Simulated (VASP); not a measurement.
## Tl: single point with PBE

Tl:

```
Tl
1.0
     1.79285    1.03510    8.29499
    -1.79285    1.03510    8.29499
     0.00000   -2.07020    8.29499
Tl
3
Cartesian
  0.0000 0.0000 19.3869
  0.0000 0.0000 5.4981
  0.0000 0.0000 0.0000
```

```
Program                : VASP 6.6.1
Task                   : single point
Functional             : PBE
Potentials or basis    : VASP PAW PBE potentials, release 64 (Tl_d)
Cutoff                 : 520 eV
k mesh                 : 9 × 9 × 9
Occupations            : fermi-dirac, width 0.05 eV
Spin                   : no spin polarisation
Dipole correction      : no
Further INCAR settings : ALGO = Fast; EDIFF = 1e-06; NBANDS = 26
```

The pressure is 0.6 GPa and the largest force is 0.016 eV/Å. The band gap on the k mesh is zero (an odd number of electrons rules out a gap without spin polarisation).

Forces on the atoms (eV/Å):
```
Tl   0.000  0.000 -0.016
Tl   0.000  0.000  0.016
Tl   0.000  0.000  0.000
```

Stress tensor (GPa, compression positive):
```
0.44 0.00 0.00
0.00 0.44 0.00
0.00 0.00 0.81
```

Levels at points of the mesh, in eV from the Fermi level:
```
           k point  band 16  band 17  band 18  band 19  band 20  band 21  band 22  band 23
(0.00, 0.00, 0.00)    -9.62    -7.20    -7.05     0.93     1.02     7.45     7.45     7.56
```

It took 23 min on 1 thread of Oxide Virtual Turin-like Processor, with other jobs on the host, peak memory 0.61 GiB.

Caveat: spin-orbit coupling is left out, which moves the levels of the heavy elements.
